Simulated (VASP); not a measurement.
# YbB2 in VASP: a series of runs

The runs below take YbB2 through single point, with LDA, r2SCAN.

All numbers are computed with VASP 6.6.1; they aren't measurements. Logs are shortened: lines on timing, memory, paths and dates and some standing lists are left out, and cuts for length are marked.

## 1. The cell of the first run

The typed cell holds 3 atoms: a = 3.220 Å, b = 3.220 Å, c = 3.696 Å, α = 90.00°, β = 90.00°, γ = 120.00°.

## 2. Single point, LDA

INCAR

```
SYSTEM = YbB2
PREC = Accurate
ENCUT = 520
EDIFF = 1E-6
ISMEAR = -1
SIGMA = 0.1
LREAL = .FALSE.
LASPH = .TRUE.
NELM = 80
ALGO = Normal
ISIF = 2
LWAVE = .FALSE.
LCHARG = .TRUE.
GGA = CA
LELF = .TRUE.
LVHAR = .TRUE.
NBANDS = 22
```

KPOINTS

```
regular mesh
0
G
  6 6 5
  0 0 0
```

POSCAR

```
YbB2
1.0
    3.2196200000      0.0000000000      0.0000000000
   -1.6098100000      2.7882703700      0.0000000000
    0.0000000000      0.0000000000      3.6962779000
Yb B
1 2
Direct
    0.0000000000      0.0000000000      0.0000000000
    0.3333000000      0.6667000000      0.5000000000
    0.6666000000      0.3333000000      0.5000000000
```

Potentials or basis: VASP PAW PBE potentials, release 64 (Yb, B).

Started as:

```bash
$ cat potpaw_PBE.64/Yb/POTCAR potpaw_PBE.64/B/POTCAR > POTCAR
$ mpirun -np 1 vasp_std > vasp.out
```

OUTCAR:

```text
SYSTEM = YbB2
   PREC = Accurate
   ENCUT = 520
   EDIFF = 1E-6
   ISMEAR = -1
   LREAL = .FALSE.
   LASPH = .TRUE.
   NELM = 80
   ISIF = 2
   GGA = CA

 ion  position               nearest neighbor table
   1  0.000  0.000  0.000-   3 2.62   3 2.62   2 2.62   2 2.62   2 2.62   2 2.62   3 2.62   3 2.62
                             3 2.62   3 2.62   2 2.62   2 2.62
   2  0.333  0.667  0.500-   3 1.86   3 1.86   3 1.86   1 2.62   1 2.62   1 2.62   1 2.62   1 2.62
                             1 2.62
   3  0.667  0.333  0.500-   2 1.86   2 1.86   2 1.86   1 2.62   1 2.62   1 2.62   1 2.62   1 2.62
                             1 2.62

  LATTYP: Found a hexagonal cell.
 ALAT       =     3.2196200000
 C/A-ratio  =     1.1480478752

  Lattice vectors:

 A1 = (   3.2196200000,   0.0000000000,   0.0000000000)
 A2 = (  -1.6098100000,   2.7882703700,   0.0000000000)
 A3 = (   0.0000000000,   0.0000000000,   3.6962779000)

Analysis of symmetry for initial positions (statically):
=====================================================================
 Subroutine PRICEL returns:
 Original cell was already a primitive cell.

 Routine SETGRP: Setting up the symmetry group for a
 hexagonal supercell.

 Subroutine GETGRP returns: Found  4 space group operations
 (whereof  4 operations were pure point group operations)
 out of a pool of 24 trial point group operations.

The static configuration has the point symmetry C_2v.

Analysis of symmetry for dynamics (positions and initial velocities):
=====================================================================
 Subroutine PRICEL returns:
 Original cell was already a primitive cell.

 Routine SETGRP: Setting up the symmetry group for a
 hexagonal supercell.

 Subroutine GETGRP returns: Found  4 space group operations
 (whereof  4 operations were pure point group operations)
 out of a pool of 24 trial point group operations.

The dynamic configuration has the point symmetry C_2v.

 Subroutine INISYM returns: Found  4 space group operations
 (whereof  4 operations are pure point group operations),
 and found     1 'primitive' translations

----------------------------------------------------------------------------------------

                                     Primitive cell

  volume of cell :      33.1821

  direct lattice vectors                    reciprocal lattice vectors
[... 80 lines left out ...]
   PREC   = accura    normal or accurate (medium, high low for compatibility)
   ISTART =      0    job   : 0-new  1-cont  2-samecut
   ICHARG =      2    charge: 1-file 2-atom 10-const
   ISPIN  =      1    spin polarized calculation?
   LNONCOLLINEAR =      F non collinear calculations
   LSORBIT =      F    spin-orbit coupling
   LASPH  =      T    aspherical Exc in radial PAW
   ENCUT  =  520.0 eV  38.22 Ry    6.18 a.u.   5.99  5.99  6.87*2*pi/ulx,y,z
   NELM   =     80;   NELMIN=  2; NELMDL= -5     # of ELM steps
   EDIFF  = 0.1E-05   stopping-criterion for ELM
   LREAL  =      F    real-space projection
   EDIFFG = 0.1E-04   stopping-criterion for IOM
   NSW    =      0    number of steps for IOM
   IBRION =     -1    ionic relax: 0-MD 1-quasi-New 2-CG
   NFREE  =      0    steps in history (QN), initial steepest desc. (CG)
   ISIF   =      2    stress and relaxation
   ISYM   =      2    0-nonsym 1-usesym 2-fastsym
   POTIM  = 0.5000    time-step for ionic-motion
   TEBEG  =    0.0;   TEEND  =   0.0 temperature during run
   PSTRESS=    0.0 pullay stress
   NELECT =      30.0000    total number of electrons
   NUPDOWN=      -1.0000    fix difference up-down
   EMIN   =  10.00;   EMAX   =-10.00  energy-range for DOS
   EFERMI =   0.00;   METHOD = LEGACY
   ISMEAR =    -1;   SIGMA  =   0.10  broadening in eV -4-tet -1-fermi 0-gaus
   EFERMI_NEDOS =   21; number of points for ismear=-14 and -15
   IALGO  =     38    algorithm
   IMIX   =      4    mixing-type and parameters
     AMIX     =   0.40;   BMIX     =  1.00
     AMIX_MAG =   1.60;   BMIX_MAG =  1.00
  volume/ion in A,a.u.               =      11.06        74.64
  Fermi-wavevector in a.u.,A,eV,Ry     =   1.582999  2.991434 34.094631  2.505885
  Thomas-Fermi vector in A             =   2.682836
   LORBIT       =      0    0 simple, 1 ext, 2 COOP (PROOUT), +10 PAW based schemes
   GGA     = CA    functional components
   LHFCALC =     F    Hartree Fock is set to
   AEXX    =    0.0000 exact exchange contribution
   IVDW    =     0    specifies the selected vdW correction
   LEPSILON=     F    determine dielectric tensor
   LRPA    =     F    only Hartree local field effects (RPA)
 non-spin polarized calculation
  energy-cutoff  :      520.00
  volume of cell :       33.18
 maximum number of plane-waves:       918
   NGX = 11   NGY = 11   NGZ = 13

 number of electron      29.9999988 magnetization

 Free energy of the ion-electron system (eV)
  ---------------------------------------------------
  ext. energy  EPLUGINS =         0.00000000
  ---------------------------------------------------
  free energy    TOTEN  =       -20.38259684 eV

  energy without entropy =      -20.24795261  energy(sigma->0) =      -20.31527473

 E-fermi :   3.9471     XC(G=0): -12.7226

 val. band max:        3.9397123945   @ k =   0.0000   0.5000   0.0000
 cond. band min:       3.9710197487   @ k =   0.0000   0.0000   0.2000
 fundamental gap:      0.0313073541
 Fermi energy:         3.9471474927

 k-point     1 :       0.0000    0.0000    0.0000
  band No.  band energies     occupation
      1     -46.6094      2.00000
      2     -19.0363      2.00000
      3     -18.5864      2.00000
      4     -18.5863      2.00000
      5      -7.1028      2.00000
      6       2.4700      2.00000
[... 589 lines left out ...]
     21      14.2685      0.00000
     22      14.6837      0.00000

 [... further k-points ...]
[... 5 lines left out ...]
  --------------------------------------------------------------------------------------
  -------------------------------------------------------------------------------------
  Total       -0.9004608     -0.9016291      0.6366829      0.0000000      0.0000000      0.0000000
  in kB      -43.4781725    -43.5345823     30.7418272      0.0000000      0.0000000      0.0000000
  external PRESSURE =     -18.7569759 kB  Pullay stress =       0.0000000 kB

 VOLUME and BASIS-vectors are now :
 -----------------------------------------------------------------------------
  energy-cutoff  :      520.00
  volume of cell :       33.18
      direct lattice vectors                 reciprocal lattice vectors
     3.219620000  0.000000000  0.000000000     0.310595660  0.179322639  0.000000000
    -1.609810000  2.788270370  0.000000000     0.000000000  0.358645277  0.000000000
     0.000000000  0.000000000  3.696277900     0.000000000  0.000000000  0.270542429

 POSITION                                       TOTAL-FORCE (eV/Angst)
 -----------------------------------------------------------------------------------
      0.00000      0.00000      0.00000        -0.000973      0.000000      0.000000
     -0.00016      1.85894      1.84814         0.000486     -0.001176      0.000000
      1.60965      0.92933      1.84814         0.000486      0.001176      0.000000
 -----------------------------------------------------------------------------------
    total drift:                                0.000008      0.000000     -0.000000

  FREE ENERGIE OF THE ION-ELECTRON SYSTEM (eV)
  ---------------------------------------------------
  free  energy   TOTEN  =       -20.3825968378 eV

  energy  without entropy=      -20.2479526133  energy(sigma->0) =      -20.31527473
```

OSZICAR:

```text
N       E                     dE             d eps       ncg     rms          rms(c)
DAV:   1     0.134678344845E+03    0.13468E+03   -0.10947E+04  2404   0.880E+03
DAV:   2    -0.517754283201E+01   -0.13986E+03   -0.12991E+03  2280   0.707E+02
DAV:   3    -0.218197350737E+02   -0.16642E+02   -0.15906E+02  2380   0.131E+02
[... 29 lines left out ...]
DAV:  33    -0.203826833122E+02    0.15038E-03   -0.16856E-04  2884   0.401E-01    0.152E+00
DAV:  34    -0.203826230107E+02    0.60301E-04   -0.85182E-05  3180   0.285E-01    0.717E-01
DAV:  35    -0.203826029768E+02    0.20034E-04   -0.31989E-05  2340   0.182E-01    0.334E-01
DAV:  36    -0.203825970639E+02    0.59129E-05   -0.19609E-05  2320   0.134E-01    0.160E-01
DAV:  37    -0.203825968378E+02    0.22610E-06   -0.35316E-06  2424   0.236E-02
   1 F= -.20382597E+02 E0= -.20315275E+02  d E =-.134644E+00
```

It took 53 s on 1 thread of AMD EPYC 9R45 (Zen 5), shared host; peak memory 0.13 GiB.

What came out:

- Free energy: -20.3826 eV
- Pressure: -1.9 GPa
- Band gap on the k mesh: zero (bands 15 and 16 overlap by 1.22 eV)

Levels at points of the mesh, in eV from the Fermi level:
```tsv
k point	band 12	band 13	band 14	band 15	band 16	band 17	band 18	band 19
(0.00, 0.00, 0.00)	-0.54	-0.54	-0.43	-0.30	0.12	6.59	6.84	6.84
(0.50, 0.00, 0.00)	-0.49	-0.47	-0.43	-0.06	-0.01	3.85	5.89	7.45
(0.00, 0.50, 0.00)	-0.49	-0.47	-0.43	-0.06	-0.01	3.85	5.89	7.45
```

Caveat: the k points lie up to 0.38 Å⁻¹ apart, too coarse for converged energies and pressures of a metal; the PAW data sets were made with another functional, which shifts forces and pressure a little; spin-orbit coupling is left out, which moves the levels of the heavy elements.

## 3. Single point, r2SCAN

POSCAR is that of step 2.

INCAR.step1

```
SYSTEM = YbB2
PREC = Accurate
ENCUT = 520
ISMEAR = -1
SIGMA = 0.1
LREAL = .False.
LASPH = .True.
NELM = 80
NBANDS = 22
GGA = PE
ALGO = Normal
EDIFF = 1E-4
LWAVE = .True.
LCHARG = .False.
```

INCAR.step2

```
SYSTEM = YbB2
PREC = Accurate
ENCUT = 520
EDIFF = 1E-6
ISMEAR = -1
SIGMA = 0.1
LREAL = .False.
LASPH = .True.
NELM = 80
ALGO = Normal
ISIF = 2
LWAVE = .False.
LCHARG = .False.
METAGGA = R2SCAN
LMIXTAU = .True.
NBANDS = 22
ISTART = 1
```

KPOINTS

```
regular mesh
0
Gamma
  6 6 5
  0 0 0
```

Potentials or basis: VASP PAW PBE potentials, release 64 (Yb, B).

Started as:

```bash
$ cat potpaw_PBE.64/Yb/POTCAR potpaw_PBE.64/B/POTCAR > POTCAR
$ cp INCAR.step1 INCAR
$ mpirun -np 1 vasp_std > vasp.out
$ cp INCAR.step2 INCAR
$ mpirun -np 1 vasp_std > vasp.out
```

Run time: 1.8 min. Hardware: 1 thread of AMD EPYC 9R45 (Zen 5), shared host; peak memory 0.15 GiB.

It converged, with:

| Item | Value |
| --- | --- |
| Free energy | -51.7100 eV |
| Pressure | 7.1 GPa |
| Band gap on the k mesh | zero (bands 15 and 16 overlap by 1.26 eV) |

Stress tensor (GPa, compression positive):
```
 4.39  0.00  0.00
 0.00  4.38  0.00
 0.00  0.00 12.47
```

Levels at points of the mesh, in eV from the Fermi level:
| k point | band 13 | band 14 | band 15 | band 16 | band 17 | band 18 |
| --- | --- | --- | --- | --- | --- | --- |
| (0.00, 0.00, 0.00) | -0.55 | -0.49 | -0.02 | 0.08 | 6.59 | 7.12 |
| (0.50, 0.00, 0.00) | -0.43 | -0.40 | -0.04 | 0.10 | 3.93 | 6.24 |
| (0.00, 0.50, 0.00) | -0.43 | -0.40 | -0.04 | 0.10 | 3.93 | 6.24 |

Caveat: the k points lie up to 0.38 Å⁻¹ apart, too coarse for converged energies and pressures of a metal; the PAW data sets were made with another functional, which shifts forces and pressure a little; spin-orbit coupling is left out, which moves the levels of the heavy elements. Spin polarisation is off, so any magnetic state and its effect on volume and gap are missing.

## 4. Single point, r2SCAN

POSCAR is that of step 3.

INCAR.step1

```
SYSTEM = YbB2
PREC = Accurate
ENCUT = 520
ISMEAR = -1
SIGMA = 0.1
LREAL = .FALSE.
LASPH = .TRUE.
NELM = 100
ISYM = 0
NBANDS = 22
GGA = PE
ALGO = Normal
EDIFF = 1E-4
LWAVE = .TRUE.
LCHARG = .FALSE.
```

INCAR.step2

```
SYSTEM = YbB2
PREC = Accurate
ENCUT = 520
EDIFF = 1E-7
ISMEAR = -1
SIGMA = 0.1
LREAL = .FALSE.
LASPH = .TRUE.
NELM = 100
ALGO = Normal
ISIF = 2
LWAVE = .FALSE.
LCHARG = .FALSE.
METAGGA = R2SCAN
LMIXTAU = .TRUE.
ISYM = 0
NBANDS = 22
ISTART = 1
```

KPOINTS

```
regular mesh
0
G
  6 6 5
  0 0 0
```

Potentials or basis: VASP PAW PBE potentials, release 64 (Yb, B).

Started as:

```bash
$ cat potpaw_PBE.64/Yb/POTCAR potpaw_PBE.64/B/POTCAR > POTCAR
$ cp INCAR.step1 INCAR
$ mpirun -np 1 vasp_std > vasp.out
$ cp INCAR.step2 INCAR
$ mpirun -np 1 vasp_std > vasp.out
```

OUTCAR:

```text
SYSTEM = YbB2
   PREC = Accurate
   ENCUT = 520
   EDIFF = 1E-7
   ISMEAR = -1
   LREAL = .FALSE.
   LASPH = .TRUE.
   NELM = 100
   ISIF = 2
   METAGGA = R2SCAN
   ISYM = 0
   ISTART = 1

 ion  position               nearest neighbor table
   1  0.000  0.000  0.000-   3 2.62   3 2.62   2 2.62   2 2.62   2 2.62   2 2.62   3 2.62   3 2.62
                             3 2.62   3 2.62   2 2.62   2 2.62
   2  0.333  0.667  0.500-   3 1.86   3 1.86   3 1.86   1 2.62   1 2.62   1 2.62   1 2.62   1 2.62
                             1 2.62
   3  0.667  0.333  0.500-   2 1.86   2 1.86   2 1.86   1 2.62   1 2.62   1 2.62   1 2.62   1 2.62
                             1 2.62
[... 753 lines left out ...]

 [... further k-points ...]
[... 5 lines left out ...]
  --------------------------------------------------------------------------------------
  -------------------------------------------------------------------------------------
  Total        0.9622662      0.9613420      2.6365166      0.0003901     -0.0000007      0.0000017
  in kB       46.4624056     46.4177830    127.3025138      0.0188345     -0.0000338      0.0000833
  external PRESSURE =      73.3942341 kB  Pullay stress =       0.0000000 kB

 VOLUME and BASIS-vectors are now :
 -----------------------------------------------------------------------------
  energy-cutoff  :      520.00
  volume of cell :       33.18
      direct lattice vectors                 reciprocal lattice vectors
     3.219620000  0.000000000  0.000000000     0.310595660  0.179322639  0.000000000
    -1.609810000  2.788270370  0.000000000     0.000000000  0.358645277  0.000000000
     0.000000000  0.000000000  3.696277900     0.000000000  0.000000000  0.270542429

 POSITION                                       TOTAL-FORCE (eV/Angst)
 -----------------------------------------------------------------------------------
      0.00000      0.00000      0.00000        -0.001084     -0.000001      0.000000
     -0.00016      1.85894      1.84814         0.000524     -0.001338     -0.000001
      1.60965      0.92933      1.84814         0.000559      0.001339      0.000001
 -----------------------------------------------------------------------------------
    total drift:                                0.000000     -0.000002     -0.000000

  FREE ENERGIE OF THE ION-ELECTRON SYSTEM (eV)
  ---------------------------------------------------
  free  energy   TOTEN  =       -51.7099658329 eV

  energy  without entropy=      -51.5749983443  energy(sigma->0) =      -51.64248209
```

OUTCAR.step1:

```text
SYSTEM = YbB2
   PREC = Accurate
   ENCUT = 520
   ISMEAR = -1
   LREAL = .FALSE.
   LASPH = .TRUE.
   NELM = 100
[... 788 lines left out ...]
      0.00000      0.00000      0.00000        -0.001114     -0.000397     -0.000227
     -0.00016      1.85894      1.84814        -0.000567     -0.002059     -0.000306
      1.60965      0.92933      1.84814         0.001681      0.002457      0.000533
 -----------------------------------------------------------------------------------
    total drift:                                0.000734     -0.000200     -0.001005

  FREE ENERGIE OF THE ION-ELECTRON SYSTEM (eV)
  ---------------------------------------------------
  free  energy   TOTEN  =       -18.1318592978 eV

  energy  without entropy=      -17.9871883572  energy(sigma->0) =      -18.05952383
```

OSZICAR.step1:

```text
N       E                     dE             d eps       ncg     rms          rms(c)
DAV:   1     0.143049299337E+03    0.14305E+03   -0.10747E+04  5624   0.879E+03
DAV:   2    -0.210767217349E+01   -0.14516E+03   -0.13507E+03  5474   0.731E+02
DAV:   3    -0.193442750957E+02   -0.17237E+02   -0.16640E+02  5654   0.133E+02
[... 23 lines left out ...]
DAV:  27    -0.181308278575E+02    0.45679E-02   -0.41709E-03  5748   0.219E+00    0.172E+01
DAV:  28    -0.181310724513E+02   -0.24459E-03   -0.22892E-04  4904   0.169E-01    0.173E+01
DAV:  29    -0.181313899621E+02   -0.31751E-03   -0.37506E-05  2884   0.179E-01    0.173E+01
DAV:  30    -0.181318410334E+02   -0.45107E-03   -0.16955E-05  2664   0.851E-02    0.177E+01
DAV:  31    -0.181318592978E+02   -0.18264E-04   -0.92954E-06  2486   0.724E-02
   1 F= -.18131859E+02 E0= -.18059524E+02  d E =-.144671E+00
```

Run time: 4.6 min. Hardware: 1 thread of AMD EPYC 9R45 (Zen 5), shared host; peak memory 0.18 GiB.

What came out:

* Free energy: -51.7100 eV
* Pressure: 7.3 GPa
* Band gap on the k mesh: zero (bands 15 and 16 overlap by 1.26 eV)

Caveat: the k points lie up to 0.38 Å⁻¹ apart, too coarse for converged energies and pressures of a metal; the PAW data sets were made with another functional, which shifts forces and pressure a little; spin-orbit coupling is left out, which moves the levels of the heavy elements.

The gap in the log of VASP goes by the Fermi energy; the results here count the filled bands.